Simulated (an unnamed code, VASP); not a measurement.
## One calculation of TaAs, two programs

The input INCAR:

```
PREC = Accurate
ENCUT = 600
EDIFF = 1E-6
ISMEAR = 0
SIGMA = 0.1
LREAL = False
LASPH = True
NELM = 80
ALGO = Normal
ISIF = 3
LWAVE = False
LCHARG = False
GGA = PE
IBRION = 2
NSW = 90
EDIFFG = -0.04
```

KPOINTS

```
Automatic mesh
0
Gamma
  6 6 4
```

The input POSCAR:

```
TaAs
1.0
    2.6699223100      0.0000000000      0.0000000000
    0.0000000000      2.6699223100      0.0000000000
    0.0000000000      0.0000000000      5.4030901000
Ta As
1 1
Direct
    0.0000000000      0.0000000000      0.0000000000
    0.0000000000      0.0000000000      0.5000000000
```

Input for the unnamed code:

```yaml
crystal:
  lattice:
    - [2.66992231, 0.0, 0.0]
    - [0.0, 2.66992231, 0.0]
    - [0.0, 0.0, 5.4030901]
  atoms:
    - { symbol: Ta, position: [0.0, 0.0, 0.0] }
    - { symbol: As, position: [0.0, 0.0, 0.5] }
basis:
  ecutwfc: 420
kpoints:
  mp_grid: { grid: [6, 6, 4] }
hamiltonian:
  xc: pbe
scf:
  occupations: { method: gaussian, width: 0.1 }
  lower_state_search: "off"
output:
  forces: true
  stress: true
  eigenvalues: true
relax:
  adjacent_minimum: "off"
  f_tol: 0.04
  max_steps: 70
  cell: { stress_tol: 0.4 }
```

Alike in both runs: task relaxation of cell and atoms; functional PBE; k mesh 6 × 6 × 4; occupations gaussian, width 0.1 eV; no spin polarisation.

|  | VASP | unnamed code |
| --- | --- | --- |
| version | VASP 6.6.1 | unnamed code |
| potentials or method | VASP PAW PBE potentials, release 64 (Ta_pv, As) | scalar-relativistic, plane waves, PAW |
| plane-wave cutoff (eV) | 600 | 420 |
| valence electrons in the cell | 16 | 28 |

VASP gave:

| Property | Result |
| --- | --- |
| gap on the k mesh at the Fermi level, each at its own relaxed structure (eV) | none |
| relaxed volume (Å³/atom) | 20.24 |
| relaxed length of the cell vector where the two differ most in proportion (Å) | 2.784 |

Q: Which values does the unnamed code return?

A: gap on the k mesh at the Fermi level, each at its own relaxed structure (eV): none; relaxed volume (Å³/atom): 20.20; relaxed length of the cell vector where the two differ most in proportion (Å): 2.782.

A gap of «none» marks a metal or a gap that the smearing closes. VASP's potentials hold 16 valence electrons a cell and the unnamed code's 28, so a difference there can come from the potentials and not from the codes.

The k mesh is coarse, so the values compare programs but aren't converged. Spin-orbit coupling is off throughout.

Time and hardware:

- unnamed code: 8.5 s of wall time on 1 thread of an AMD EPYC 7B13 (Zen 3), started by `dft run input.yaml --threads 1 --pin off --max-ram 2560MiB --backend cpu --events-out ev --progress --plain --runs-dir out`.

Each run was timed once on a host shared with other jobs, which can slow it. The unnamed code's time covers its whole relaxation, of 6 steps. The unnamed code was a development build. These times show the scale of the cost.
